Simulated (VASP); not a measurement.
Wanted: the native input for a VASP 6.6.1 run.

* Task: single point
* Functional: LDA
* Potentials or basis: VASP PAW LDA potentials, release 64 (Pt, Pb_d)
* Cutoff: 520 eV
* k mesh: 10 × 10 × 7
* Occupations: fermi-dirac, width 0.05 eV
* Spin: no spin polarisation
* Dipole correction: no
* Further INCAR settings: ALGO = Normal; EDIFF = 1e-07; NBANDS = 32

The structure of PtPb lies in POSCAR:

```
PtPb
1.0
    4.3333553933      0.0000000000      0.0000000000
   -2.1666776967      3.7527958542      0.0000000000
    0.0000000000      0.0000000000      5.5630075591
Pt Pb
2 2
Direct
    0.3333333333      0.6666666667      0.2500000000
    0.6666666667      0.3333333333      0.7500000000
    0.0000000000      0.0000000000      0.0000000000
    0.0000000000      0.0000000000      0.5000000000
```

One way to write it, as run:

INCAR

```
PREC     = Accurate       # precision mode
ENCUT    = 520            # plane-wave cutoff, eV
EDIFF    = 1E-7           # SCF threshold, eV
ISMEAR   = -1             # smearing method
SIGMA    = 0.05           # smearing width, eV
LREAL    = False          # projectors in reciprocal space
LASPH    = True           # aspherical terms in the spheres
NELM     = 60             # most SCF steps
ALGO     = Normal         # electronic algorithm
ISIF     = 2              # what is computed and relaxed
LWAVE    = False          # write WAVECAR
LCHARG   = True           # write CHGCAR
LELF     = True           # ELF
LVHAR    = True         
NBANDS   = 32             # bands
```

KPOINTS

```
Automatic mesh
0
Gamma
  10 10 7
```

Potentials or basis: VASP PAW LDA potentials, release 64 (Pt, Pb_d).

Launch:

```console
$ cat potpaw_LDA.64/Pt/POTCAR potpaw_LDA.64/Pb_d/POTCAR > POTCAR
$ mpirun -np 1 vasp_std > vasp.out
```

Results of the run:

```json
{
  "Pressure": "0.1 GPa",
  "Band gap on the k mesh": "zero (bands 24 and 25 overlap by 2.56 eV)"
}
```

Caveat: the stress differs along the axes, from -8 to 15 GPa; spin-orbit coupling is left out, which moves the levels of the heavy elements.

It took 3.1 min on 1 thread of Intel(R) Xeon(R) Platinum 8259CL CPU @ 2.50GHz (Skylake/Cascade Lake), on a shared host, peak memory 0.26 GiB.
